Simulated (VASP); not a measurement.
SrVO3: single point with PBE

The system is SrVO3.

```
Sr V O
1.0
     3.88355    0.00000    0.00000
     0.00000    3.88355    0.00000
     0.00000    0.00000    3.88355
Sr V O
1 1 3
Cartesian
  1.9418 1.9418 1.9418
  0.0000 0.0000 0.0000
  1.9418 0.0000 0.0000
  0.0000 1.9418 0.0000
  0.0000 0.0000 1.9418
```

```yaml
Program: VASP 6.6.1
Task: single point
Functional: PBE
Potentials_or_basis: VASP PAW PBE potentials, release 64 (Sr_sv, V_sv, O)
Cutoff: 520 eV
k_mesh: 8 × 8 × 8
Occupations: gaussian, width 0.05 eV
Spin: non-collinear spin, typed start, spin-orbit coupling
Starting_moments: "[[0.0, 0.0, 0.0], [0.0, 0.0, 0.14], [0.0, 0.0, 0.0], [0.0, 0.0, 0.0], [0.0, 0.0, 0.0]] μB"
Dipole_correction: no
Further_INCAR_settings: ALGO = Normal; EDIFF = 1e-07; NBANDS = 56
```

The pressure is -2.6 GPa, the net moment is 0.15 μB per cell and the valence electrons inside the program's atomic spheres are Sr 8.02; V 11.51; O 5.03.

Moments on the atoms (μB; x, y, z):
```
Sr  0.00 0.00 0.00
V   0.00 0.00 0.14
O   0.00 0.00 0.00
O   0.00 0.00 0.00
O   0.00 0.00 0.00
```

Run time: 19 min on 1 thread of Oxide Virtual Turin-like Processor, on a shared host, peak memory 0.54 GiB.
